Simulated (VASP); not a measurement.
CdF2: relaxation of cell and atoms with LDA

The system is CdF2.

```
Cd F
1.0
     0.00000    2.70000    2.70000
     2.70000    0.00000    2.70000
     2.70000    2.70000    0.00000
Cd F
1 2
Direct
  0.00000 0.00000 0.00000
  0.25000 0.25000 0.25000
  0.75000 0.75000 0.75000
```

| Item | Value |
| --- | --- |
| Program | VASP 6.6.1 |
| Task | relaxation of cell and atoms |
| Functional | LDA |
| Potentials or basis | VASP PAW LDA potentials, release 64 (Cd, F) |
| Cutoff | 600 eV |
| k mesh | 8 × 8 × 8 |
| Occupations | gaussian, width 0.02 eV |
| Spin | no spin polarisation |
| Dipole correction | no |
| Further INCAR settings | ALGO = Normal; EDIFF = 1e-07; IBRION = 2; EDIFFG = -0.002; NSW = 100; ISIF = 3 |

```yaml
Relaxed_volume: 12.48 Å³/atom
Relaxed_cell: a = 3.756 Å, b = 3.756 Å, c = 3.756 Å, α = 60.00°, β = 60.00°, γ = 60.00°
Space_group_after_relaxing_to_0.1_Å: Fm-3m (No. 225)
Energy_gained_by_relaxing: 11.7 meV/atom
Ionic_steps: 3
Pressure_after_relaxing: 0.0 GPa
Band_gap_on_the_k_mesh: 2.95 eV (least direct gap 3.37 eV)
```

The path:
| step | energy change (eV) | largest force (eV/Å) | pressure (GPa) | volume (Å³) |
| --- | --- | --- | --- | --- |
| 1 | 0.0000 | 0.0000 | -5.61 | 39.37 |
| 2 | -0.0305 | 0.0000 | 2.33 | 36.81 |
| 3 | -0.0351 | 0.0000 | 0.01 | 37.45 |

Final structure:
```
Cd F
1.0
     0.00000    2.65556    2.65556
     2.65556    0.00000    2.65556
     2.65556    2.65556    0.00000
Cd F
1 2
Direct
  0.00000 0.00000 0.00000
  0.25000 0.25000 0.25000
  0.75000 0.75000 0.75000
```

Levels at points of the mesh, in eV from the valence-band top:
| k point | band 10 | band 11 | band 12 | band 13 | band 14 | band 15 | band 16 | band 17 |
| --- | --- | --- | --- | --- | --- | --- | --- | --- |
| (0.00, 0.00, 0.00) | -1.13 | -0.42 | -0.42 | -0.42 | 2.95 | 12.50 | 12.50 | 12.50 |
| (0.50, 0.00, 0.00) | -2.07 | -2.07 | -0.35 | -0.35 | 7.27 | 8.93 | 14.51 | 14.51 |
| (0.50, 0.50, 0.00) | -3.16 | -0.61 | -0.10 | -0.10 | 8.10 | 9.58 | 11.53 | 14.32 |

Run time: 81 s on 1 thread of Intel Xeon 8259CL, on a shared host, peak memory 0.18 GiB.

A k mesh can miss the band edges.
